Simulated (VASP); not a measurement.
A run of VASP 6.6.1 is set up as follows.

Contents of INCAR:

```
  PREC = Accurate
  ENCUT = 600
  EDIFF = 1E-7
  ISMEAR = 0
  SIGMA = 0.15
  LREAL = False
  LASPH = True
  NELM = 120
  ALGO = Normal
  ISIF = 3
  LWAVE = False
  LCHARG = False
  GGA = PE
  IBRION = 2
  NSW = 36
  EDIFFG = -0.08
  GGA_COMPAT = False
  NELMIN = 4
```

Contents of KPOINTS:

```
regular mesh
0
Gamma
  3 3 2
```

POSCAR

```
Mg2BeS3
1.0
    4.1565620400      0.0000000000      0.0000000000
   -2.0782810200      3.5996883200      0.0000000000
    0.0000000000      0.0000000000      9.0652509000
Mg Be S
2 1 3
Direct
    0.0000000000      0.0000000000      0.6466898600
    0.0000000000      0.0000000000      0.3533101400
    0.0000000000      0.0000000000      0.0000000000
    0.5000000000      0.0000000000      0.5000000000
    0.0000000000      0.5000000000      0.5000000000
    0.5000000000      0.5000000000      0.5000000000
```

Potentials or basis: VASP PAW PBE potentials, release 64 (Mg, Be, S).

Launch:

```console
$ cat potpaw_PBE.64/Mg/POTCAR potpaw_PBE.64/Be/POTCAR potpaw_PBE.64/S/POTCAR > POTCAR
$ mpirun -np 1 vasp_std > vasp.out
```

Question: What does it give for the relaxed volume?

Answer: 31.19 Å³/atom.

Question: Estimate the space group after relaxing (to 0.1 Å).

Answer: P6/mmm (No. 191).

Question: Estimate the band gap on the k mesh.

Answer: Zero (bands 12 and 13 overlap by 0.64 eV).

Stress tensor (GPa, compression positive):
```
0.01 0.00 0.00
0.00 0.01 0.00
0.00 0.00 0.30
```

Caveat: the k points lie up to 0.46 Å⁻¹ apart in the final cell, too coarse for converged energies and pressures of a metal; the volume moved by over 15 % at a fixed basis, so the end points are rough; semilocal functionals underestimate gaps, and a narrow one can read as zero.

Run time: the PBE cell relaxation behind this (6 atoms in its input) took 5.3 min on one MPI rank of Intel Xeon 8481C. The host was shared with other jobs, which can slow a run.
